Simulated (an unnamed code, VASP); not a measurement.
## One calculation of CuO, two programs

INCAR

```
SYSTEM = CuO
  ALGO = Normal
  EDIFF = 1E-6
  ENCUT = 820
  GGA = PS
  GGA_COMPAT = .FALSE.
  ISIF = 2
  ISMEAR = -1
  LASPH = .TRUE.
  LCHARG = .FALSE.
  LDAU = .TRUE.
  LDAUJ = 0 0
  LDAUL = 2 -1
  LDAUPRINT = 1
  LDAUTYPE = 2
  LDAUU = 4 0
  LMAXMIX = 4
  LREAL = .FALSE.
  LWAVE = .FALSE.
  NBANDS = 33
  NELM = 200
  PREC = Accurate
  SIGMA = 0.05
```

File KPOINTS:

```
k-points
0
G
  10 10 5
  0 0 0
```

File POSCAR:

```
CuO
1.0
    2.3418500000     -1.7113000000      0.0000000000
    2.3418500000      1.7113000000      0.0000000000
   -0.8500274268      0.0000000000      5.0578693947
Cu O
2 2
Direct
    0.5000000000      0.0000000000      0.5000000000
    0.0000000000      0.5000000000      0.0000000000
    0.4184000000      0.5816000000      0.7500000000
    0.5816000000      0.4184000000      0.2500000000
```

The input input.yaml:

```yaml
crystal:
  lattice:
    - [2.34185, -1.7113, 0.0]
    - [2.34185, 1.7113, 0.0]
    - [-0.8500274268, 0.0, 5.0578693947]
  atoms:
    - { symbol: Cu, position: [0.5, 0.0, 0.5] }
    - { symbol: Cu, position: [0.0, 0.5, 0.0] }
    - { symbol: O, position: [0.4184, 0.5816, 0.75] }
    - { symbol: O, position: [0.5816, 0.4184, 0.25] }
hamiltonian:
  xc: pbesol
  pseudopotentials: { kind: paw }
  hubbard: { sites: [{ species: Cu, l: d, u_eff: 4.0 }] }
kpoints:
  mp_grid: { grid: [10, 10, 5] }
  band_path:
    path:
      - [[0.0, 0.0, 0.0], [-0.5, -0.5, 0.0], [-0.5247847702, -0.5247847702, 0.3275098836], [-0.5, -0.5, 0.5], [-0.6335075857, -0.3664924143, 0.5]]
      - [[-0.3664924143, 0.3664924143, 0.5], [0.0, 0.0, 0.5], [-0.4752152298, -0.4752152298, 0.6724901164]]
      - [[-0.5, -0.5, 0.0], [-0.612731633, -0.387268367, 0.0]]
      - [[-0.387268367, 0.387268367, 0.0], [0.0, 0.0, 0.0], [-0.5, 0.0, 0.0]]
      - [[-0.5, 0.0, 0.5], [0.0, 0.0, 0.0]]
    npoints: 14
scf:
  occupations: { method: fermi_dirac, width: 0.05 }
  n_extra_bands: 10
output:
  forces: true
  stress: true
  eigenvalues: true
  fatbands: true
```

Alike in both runs: functional PBEsol; k mesh 10 × 10 × 5; occupations fermi-dirac, width 0.05 eV; no spin polarisation; Hubbard terms Cu d U = 4.0 eV.

```csv
,VASP,unnamed code
version,VASP 6.6.1,unnamed code
potentials or method,"VASP PAW PBE potentials, release 64 (Cu_sv_GW, O)",unnamed-code PAW
plane-wave cutoff (eV),820,420
valence electrons in the cell,50,50
task,single point,band structure
```

|  | VASP | unnamed code | unnamed code less VASP |
| --- | --- | --- | --- |
| gap on the k mesh at the Fermi level (eV) | none | none | - |
| pressure (GPa) | -3.6 | -0.8 | +2.77 |
| traceless stress, the component that is largest in VASP (GPa) | 1.96 | 1.61 | -0.351 |
| rms of the force components (eV/Å) | 0.115 | 0.107 | -0.0080 |

VASP's potentials were made for PBE, not for PBEsol. The programs project onto different local orbitals, so the same U acts differently, and such runs can settle in different states. Atom by atom the forces differ by 0.008 eV/Å (rms over components). A gap of «none» marks a metal or a gap that the smearing closes.

Cost of the runs:

|  | VASP | unnamed code |
| --- | --- | --- |
| wall time | not given | 6.8 s |
| run on | 1 core | 2 threads |
| processor | Intel Xeon Platinum 8488C (Sapphire Rapids) | Intel Xeon 6975P-C (Granite Rapids) |
| launch command | `mpirun -np 1 vasp_std > vasp.out` | `dft run input.yaml --threads 2 --pin off --max-ram 5632MiB --backend cpu --events-out ev --progress --plain --runs-dir out` |

Each time is that of a single run on a host shared with other jobs, which can slow it. A time includes anything else that the run computed. The unnamed code was a development build.
